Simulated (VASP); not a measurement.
# Ti6O13 (a cell with a defect) in VASP: single point with PBE

Aim: the single point of Ti6O13 (a cell with a defect) with PBE.

Program: VASP 6.6.1. These are calculated values, not measurements. Logs are shortened: lines on timing, memory, paths and dates and some standing lists are left out, and cuts for length are marked.

## Step 1: The cell of the first run

The cell holds a defect, 19 atoms: a = 5.565 Å, b = 5.565 Å, c = 7.241 Å, α = 85.36°, β = 97.91°, γ = 64.46°.

## Step 2: Single point, PBE, collinear spin, zero start

Input file INCAR:

```
SYSTEM = Ti6O13
PREC     = Accurate       ! precision mode
ENCUT    = 520            ! plane-wave cutoff, eV
EDIFF    = 1E-7           ! SCF threshold, eV
ISMEAR   = 0              ! smearing method
SIGMA    = 0.05           ! smearing width, eV
LREAL    = Auto         
LASPH    = .True.         ! aspherical terms in the spheres
NELM     = 150            ! most SCF steps
ALGO     = Normal         ! electronic algorithm
ISIF     = 2              ! what is computed and relaxed
LWAVE    = .False.        ! write WAVECAR
LCHARG   = .True.         ! write CHGCAR
ISPIN    = 2              ! spin polarisation
MAGMOM   = 0 0 0 0 0 0 0 0 0 0 0 0 0 0 0 0 0 0 0 ! initial moments
LORBIT   = 11             ! projections on sites
LMAXMIX  = 4              ! l up to which the mixer works
GGA      = PE             ! functional
LELF     = .True.         ! ELF
LVHAR    = .True.       
NBANDS   = 94             ! bands
```

Input file KPOINTS:

```
Automatic mesh
0
Gamma
  3 3 2
  0 0 0
```

Input file POSCAR:

```
Ti6O13
1.0
   -2.9684730000     -4.7076070000      0.0000000000
    2.9680560000     -4.7076070000      0.0000000000
    1.4835700000      0.2423530000      7.0834650000
Ti O
6 13
Direct
    0.8705702003      0.5581677349      0.6648719236
    0.1253298197      0.4433475666      0.3361033054
    0.4996048790      0.5015557498      0.0011998365
    0.4237967433      0.0917232834      0.7120138237
    0.5712280063      0.9110813987      0.2921198877
    0.9969210023      0.0000283348      0.0009477000
    0.7986908161      0.3675548107      0.8686134540
    0.0565488713      0.2568385495      0.5495282323
    0.7259119763      0.5952150443      0.1854765994
    0.2702651381      0.4101741149      0.8136791810
    0.9408594346      0.7442345665      0.4516524046
    0.1988587094      0.6339359067      0.1329909868
    0.3143291618      0.8807464402      0.8771307545
    0.5006844435      0.8046797008      0.5452104302
    0.1953546011      0.1194769346      0.1941388854
    0.8015145849      0.8827750118      0.8087314612
    0.4966669401      0.2040767553      0.4570355045
    0.6811640476      0.1233203879      0.1248780081
    0.5008700163      0.5033937219      0.4996719826
```

Potentials or basis: VASP PAW PBE potentials, release 64 (Ti_sv, O).

Run with:

```
> cat potpaw_PBE.64/Ti_sv/POTCAR potpaw_PBE.64/O/POTCAR > POTCAR
> mpirun -np 1 vasp_std > vasp.out
```

OUTCAR:

```text
SYSTEM = Ti6O13
   PREC = Accurate
   ENCUT = 520
   EDIFF = 1E-7
   ISMEAR = 0
   LREAL = Auto
   LASPH = .True.
   NELM = 150
   ISIF = 2
   ISPIN = 2
   LORBIT = 11
   GGA = PE

 ion  position               nearest neighbor table
   1  0.871  0.558  0.665-   8 1.88   7 1.93  14 1.94  11 1.97  16 2.08  10 2.10  19 2.38   2 2.91

   2  0.125  0.443  0.336-  11 1.88  12 1.93  17 1.94   8 1.96  15 2.06   9 2.10  19 2.42   1 2.91

   3  0.500  0.502  0.001-   7 1.93  12 1.94   9 1.96  18 1.97  13 1.97  10 1.98
   4  0.424  0.092  0.712-  10 1.87  16 1.90  13 1.94   8 1.99  14 2.01  17 2.05
   5  0.571  0.911  0.292-   9 1.88  15 1.90  18 1.96  11 1.99  14 2.02  17 2.03
   6  0.997  0.000  0.001-  12 1.93   7 1.94  18 1.96  13 1.97  16 1.97  15 1.99
   7  0.799  0.368  0.869-   3 1.93   1 1.93   6 1.94
   8  0.057  0.257  0.550-   1 1.88   2 1.96   4 1.99
   9  0.726  0.595  0.185-   5 1.88   3 1.96   2 2.10
  10  0.270  0.410  0.814-   4 1.87   3 1.98   1 2.10
  11  0.941  0.744  0.452-   2 1.88   1 1.97   5 1.99
  12  0.199  0.634  0.133-   2 1.93   6 1.93   3 1.94
  13  0.314  0.881  0.877-   4 1.94   3 1.97   6 1.97
  14  0.501  0.805  0.545-  19 1.73   1 1.94   4 2.01   5 2.02
  15  0.195  0.119  0.194-   5 1.90   6 1.99   2 2.06
  16  0.802  0.883  0.809-   4 1.90   6 1.97   1 2.08
  17  0.497  0.204  0.457-  19 1.73   2 1.94   5 2.03   4 2.05
  18  0.681  0.123  0.125-   5 1.96   6 1.96   3 1.97
  19  0.501  0.503  0.500-  17 1.73  14 1.73   1 2.38   2 2.42

  LATTYP: Found a triclinic cell.
 ALAT       =     5.9365290000
 B/A-ratio  =     1.8847555920
 C/A-ratio  =     0.9374421142
 COS(alpha) =     0.0161650498
 COS(beta)  =     0.5333288007
 COS(gamma) =     0.6632848509

  Lattice vectors:

 A1 = (  -5.9365290000,   0.0000000000,   0.0000000000)
 A2 = (  -7.4214320000,  -4.4652540000,   7.0834650000)
 A3 = (  -2.9680560000,   4.7076070000,   0.0000000000)

Analysis of symmetry for initial positions (statically):
=====================================================================
 Subroutine PRICEL returns:
 Original cell was already a primitive cell.

 Routine SETGRP: Setting up the symmetry group for a
 triclinic supercell.

 Subroutine GETGRP returns: Found  1 space group operations
 (whereof  1 operations were pure point group operations)
 out of a pool of  2 trial point group operations.

The static configuration has the point symmetry C_1 .

Analysis of symmetry for dynamics (positions and initial velocities):
=====================================================================
 Subroutine PRICEL returns:
 Original cell was already a primitive cell.

 Routine SETGRP: Setting up the symmetry group for a
 triclinic supercell.

 Subroutine GETGRP returns: Found  1 space group operations
 (whereof  1 operations were pure point group operations)
 out of a pool of  2 trial point group operations.

The dynamic configuration has the point symmetry C_1 .

Analysis of structural, dynamic, and magnetic symmetry:
=====================================================================
 Subroutine PRICEL returns:
 Original cell was already a primitive cell.

 Routine SETGRP: Setting up the symmetry group for a
 triclinic supercell.

 Subroutine GETGRP returns: Found  1 space group operations
 (whereof  1 operations were pure point group operations)
 out of a pool of  2 trial point group operations.

The overall configuration has the point symmetry C_1 .

 Subroutine INISYM returns: Found  1 space group operations
 (whereof  1 operations are pure point group operations),
 and found     1 'primitive' translations

----------------------------------------------------------------------------------------

                                     Primitive cell

  volume of cell :     197.9605

  direct lattice vectors                    reciprocal lattice vectors
    -2.968473000 -4.707607000  0.000000000    -0.168448600 -0.106203614  0.038913731
     2.968056000 -4.707607000  0.000000000     0.168448600 -0.106218536 -0.031645940
     1.483570000  0.242353000  7.083465000     0.000000000  0.000000000  0.141173846

  length of vectors
     5.565374706  5.565152297  7.241214769     0.202900017  0.201640209  0.141173846

[... 86 lines left out ...]
   ions per type =               6  13
   NGX,Y,Z   is equivalent  to a cutoff of  12.55, 12.55, 12.40 a.u.
   NGXF,Y,Z  is equivalent  to a cutoff of  25.09, 25.09, 24.79 a.u.
 SYSTEM =  Ti6O13
   PREC   = accura    normal or accurate (medium, high low for compatibility)
   ISTART =      0    job   : 0-new  1-cont  2-samecut
   ICHARG =      2    charge: 1-file 2-atom 10-const
   ISPIN  =      2    spin polarized calculation?
   LNONCOLLINEAR =      F non collinear calculations
   LSORBIT =      F    spin-orbit coupling
   LASPH  =      T    aspherical Exc in radial PAW
   ENCUT  =  520.0 eV  38.22 Ry    6.18 a.u.  10.35 10.35 13.46*2*pi/ulx,y,z
   NELM   =    150;   NELMIN=  2; NELMDL= -5     # of ELM steps
   EDIFF  = 0.1E-06   stopping-criterion for ELM
   LREAL  =      T    real-space projection
   EDIFFG = 0.1E-05   stopping-criterion for IOM
   NSW    =      0    number of steps for IOM
   IBRION =     -1    ionic relax: 0-MD 1-quasi-New 2-CG
   NFREE  =      0    steps in history (QN), initial steepest desc. (CG)
   ISIF   =      2    stress and relaxation
   ISYM   =      2    0-nonsym 1-usesym 2-fastsym
   POTIM  = 0.5000    time-step for ionic-motion
   TEBEG  =    0.0;   TEEND  =   0.0 temperature during run
   PSTRESS=    0.0 pullay stress
   NELECT =     150.0000    total number of electrons
   NUPDOWN=      -1.0000    fix difference up-down
   EMIN   =  10.00;   EMAX   =-10.00  energy-range for DOS
   EFERMI =   0.00;   METHOD = LEGACY
   ISMEAR =     0;   SIGMA  =   0.05  broadening in eV -4-tet -1-fermi 0-gaus
   EFERMI_NEDOS =   21; number of points for ismear=-14 and -15
   IALGO  =     38    algorithm
   IMIX   =      4    mixing-type and parameters
     AMIX     =   0.40;   BMIX     =  1.00
     AMIX_MAG =   1.60;   BMIX_MAG =  1.00
  volume/ion in A,a.u.               =      10.42        70.31
  Fermi-wavevector in a.u.,A,eV,Ry     =   1.492493  2.820403 30.307472  2.227536
  Thomas-Fermi vector in A             =   2.605014
   LORBIT       =     11    0 simple, 1 ext, 2 COOP (PROOUT), +10 PAW based schemes
   GGA     = PE    functional components
   LHFCALC =     F    Hartree Fock is set to
   AEXX    =    0.0000 exact exchange contribution
   IVDW    =     0    specifies the selected vdW correction
   LEPSILON=     F    determine dielectric tensor
   LRPA    =     F    only Hartree local field effects (RPA)
 spin polarized calculation
 Gauss-broadening in eV      SIGMA  =   0.05
  energy-cutoff  :      520.00
  volume of cell :      197.96
 maximum number of plane-waves:      5345
 NGX is ok and might be reduce to    42

 number of electron     150.0000000 magnetization       0.0000000

 number of electron     150.0000000 magnetization      -0.0000000

 Free energy of the ion-electron system (eV)
  ---------------------------------------------------
  ext. energy  EPLUGINS =         0.00000000
  ---------------------------------------------------
  free energy    TOTEN  =      -162.37681717 eV

  energy without entropy =     -162.37681717  energy(sigma->0) =     -162.37681717

 E-fermi :   5.1920     XC(G=0): -11.2739

 val. band max:        4.9417007260   @ k =  -0.3333   0.3333   0.0000
 cond. band min:       6.4103540657   @ k =   0.0000   0.0000   0.0000
 fundamental gap:      1.4686533397
 Fermi energy:         5.1919825823

 spin component 1

 k-point     1 :       0.0000    0.0000    0.0000
  band No.  band energies     occupation
      1     -52.5714      1.00000
      2     -52.5155      1.00000
      3     -52.2473      1.00000
      4     -52.2113      1.00000
      5     -52.1956      1.00000
      6     -52.1807      1.00000
[... 889 lines left out ...]
     86       7.7574      0.00000
     87       7.8869      0.00000
 Fermi energy:         5.1919825823

 spin component 2

 k-point     1 :       0.0000    0.0000    0.0000
  band No.  band energies     occupation
      1     -52.5714      1.00000
      2     -52.5155      1.00000
      3     -52.2473      1.00000
      4     -52.2113      1.00000
      5     -52.1956      1.00000
      6     -52.1807      1.00000
[... 889 lines left out ...]
     86       7.7574      0.00000
     87       7.8869      0.00000
 [bands above 87 left out]

------------------------ aborting loop because EDIFF is reached ----------------------------------------

  FORCE on cell =-STRESS in cart. coord.  units (eV):
  Direction    XX          YY          ZZ          XY          YZ          ZX
  --------------------------------------------------------------------------------------
  -------------------------------------------------------------------------------------
  Total       13.9489135      6.6854224      9.0466645     -3.6484206      4.0259327      2.0799042
  in kB      112.8944042     54.1079262     73.2184484    -29.5281972     32.5835613     16.8335363
  external PRESSURE =      80.0735930 kB  Pullay stress =       0.0000000 kB

 VOLUME and BASIS-vectors are now :
 -----------------------------------------------------------------------------
  energy-cutoff  :      520.00
  volume of cell :      197.96
      direct lattice vectors                 reciprocal lattice vectors
    -2.968473000 -4.707607000  0.000000000    -0.168448600 -0.106203614  0.038913731
     2.968056000 -4.707607000  0.000000000     0.168448600 -0.106218536 -0.031645940
     1.483570000  0.242353000  7.083465000     0.000000000  0.000000000  0.141173846

 POSITION                                       TOTAL-FORCE (eV/Angst)
 -----------------------------------------------------------------------------------
      0.05879     -6.56480      4.70960         0.017253     -0.002350      0.058030
      1.44248     -2.59565      2.38078        -0.003379      0.029568     -0.083120
      0.00736     -4.71278      0.00850         0.013899      0.004661     -0.007276
      0.07053     -2.25431      5.04352        -0.008385      0.008515     -0.004403
      1.44185     -6.90733      2.06922         0.013640     -0.033415      0.000519
     -2.95784     -4.69302      0.00671        -0.009472     -0.005831     -0.001271
[... 11 lines left out ...]
     -1.47073     -3.75693      0.88457         0.003057      0.019695      0.022899
      0.74858     -4.60658      3.53941        -0.004743     -0.015669      0.005449
 -----------------------------------------------------------------------------------
    total drift:                                0.004245     -0.004797      0.012506

  FREE ENERGIE OF THE ION-ELECTRON SYSTEM (eV)
  ---------------------------------------------------
  free  energy   TOTEN  =      -162.3768171666 eV

  energy  without entropy=     -162.3768171666  energy(sigma->0) =     -162.37681717

 total charge

# of ion       s       p       d       tot
------------------------------------------
    1        2.211   6.279   1.779  10.270
    2        2.212   6.281   1.778  10.272
    3        2.222   6.301   1.722  10.246
    4        2.225   6.294   1.794  10.313
    5        2.223   6.292   1.790  10.305
    6        2.220   6.296   1.711  10.227
[... 11 lines left out ...]
   18        1.571   3.500   0.000   5.071
   19        1.650   3.127   0.000   4.778
--------------------------------------------------
tot         33.896  82.693  10.575 127.165

 magnetization (x)

# of ion       s       p       d       tot
------------------------------------------
    1        0.000  -0.000  -0.000  -0.000
    2        0.000   0.000  -0.000   0.000
    3       -0.000   0.000  -0.000  -0.000
    4       -0.000   0.000  -0.000  -0.000
    5       -0.000  -0.000  -0.000  -0.000
    6       -0.000   0.000  -0.000  -0.000
[... 11 lines left out ...]
   18       -0.000  -0.000   0.000  -0.000
   19        0.000   0.000   0.000   0.000
--------------------------------------------------
tot          0.000   0.000  -0.000   0.000
```

It took 14 min on 1 thread of Intel Xeon Platinum 8488C (Sapphire Rapids), shared host; peak memory 0.48 GiB.

Results:

* Free energy: -162.3768 eV
* Pressure: 8.0 GPa
* Largest force: 0.088 eV/Å
* Band gap on the k mesh: 1.47 eV
* Net moment: 0.00 μB per cell
* Valence electrons inside the program's atomic spheres: Ti 10.27, 10.25, 10.31, 10.30, 10.23 (each value once); O 5.09, 5.06, 5.10, 5.07, 5.03, 5.02, 4.78 (each value once)

Forces in eV/Å, atoms in the order of the input:
```
Ti   0.017 -0.002  0.058
Ti  -0.003  0.030 -0.083
Ti   0.014  0.005 -0.007
Ti  -0.008  0.009 -0.004
Ti   0.014 -0.033  0.001
Ti  -0.009 -0.006 -0.001
O   -0.002 -0.021 -0.018
O   -0.040  0.062 -0.014
O   -0.049  0.006 -0.006
O    0.042 -0.012  0.017
O    0.035 -0.067  0.019
O    0.000  0.013  0.021
O   -0.008 -0.009 -0.011
O    0.031  0.057 -0.020
O    0.030  0.013 -0.013
O   -0.029 -0.007  0.010
O   -0.033 -0.041  0.024
O    0.003  0.020  0.023
O   -0.005 -0.016  0.005
```

Levels at points of the mesh, in eV from the valence-band top:
Spin up:
| k point | band 73 | band 74 | band 75 | band 76 | band 77 | band 78 |
| --- | --- | --- | --- | --- | --- | --- |
| (0.00, 0.00, 0.00) | -0.85 | -0.82 | -0.09 | 1.47 | 1.63 | 1.71 |
| (0.00, 0.00, 0.50) | -1.06 | -0.75 | -0.20 | 1.53 | 1.68 | 1.72 |
Spin down:
```
           k point  band 73  band 74  band 75  band 76  band 77  band 78
(0.00, 0.00, 0.00)    -0.85    -0.82    -0.09     1.47     1.63     1.71
(0.00, 0.00, 0.50)    -1.06    -0.75    -0.20     1.53     1.68     1.72
```

Caveat: the k points lie up to 0.44 Å⁻¹ apart.
